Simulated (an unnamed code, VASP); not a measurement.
# ZnPtC6N6: VASP beside the unnamed code

```xyz
14
Lattice="0.0000 5.0945 5.0945 5.0945 0.0000 5.0945 5.0945 5.0945 0.0000" Properties=species:S:1:pos:R:3 pbc="T T T"
Zn    0.0000    0.0000    0.0000
Pt    5.0945    5.0945    5.0945
C     1.9170    5.0945    5.0945
C     5.0945    1.9170    5.0945
C     5.0945    5.0945    1.9170
C     8.2720    5.0945    5.0945
C     5.0945    8.2720    5.0945
C     5.0945    5.0945    8.2720
N     3.0870    5.0945    5.0945
N     5.0945    3.0870    5.0945
N     5.0945    5.0945    3.0870
N     7.1020    5.0945    5.0945
N     5.0945    7.1020    5.0945
N     5.0945    5.0945    7.1020
```

Alike in both runs: task relaxation of cell and atoms; functional PBE; k mesh 4 × 4 × 4; occupations gaussian, width 0.1 eV; no spin polarisation.

|  | VASP | unnamed code |
| --- | --- | --- |
| version | VASP 6.6.1 | unnamed code |
| potentials or method | VASP PAW PBE potentials, release 64 (Zn, Pt, C, N), cutoff 600 eV | scalar-relativistic, plane waves, PAW |
| valence electrons in the cell | 76 | 84 |

VASP gave:

| Property | Result |
| --- | --- |
| gap on the k mesh at the Fermi level, each at its own relaxed structure (eV) | 2.78 |
| relaxed volume (Å³/atom) | 22.15 |
| relaxed cell length with the largest relative difference (Å) | 7.597 |

Estimate the unnamed code's values.

gap on the k mesh at the Fermi level, each at its own relaxed structure (eV): 2.78; relaxed volume (Å³/atom): 22.17; relaxed cell length with the largest relative difference (Å): 7.600.

VASP's potentials hold 76 valence electrons a cell and the unnamed code's 84, so a difference there can come from the potentials and not from the codes.

Neither program's run includes spin-orbit coupling. Noted on VASP's run: the standard files for N, O and F lose accuracy on very short bonds; the volume moved by over 15 %.

How long it took:

|  | VASP | unnamed code |
| --- | --- | --- |
| wall time | not given | 53 s |
| run on | 1 core | 1 thread |
| processor | Intel Xeon 6975P-C (Granite Rapids) | Intel Xeon Platinum 8488C (Sapphire Rapids) |
| launch command | `mpirun -np 1 vasp_std > vasp.out` | `dft run input.yaml --threads 1 --pin off --max-ram 2560MiB --backend cpu --events-out ev --progress --plain --runs-dir out` |

Each run was timed once on a shared host, so it is rough. The unnamed code's time covers its whole relaxation, of 8 steps. The unnamed code was a development build.
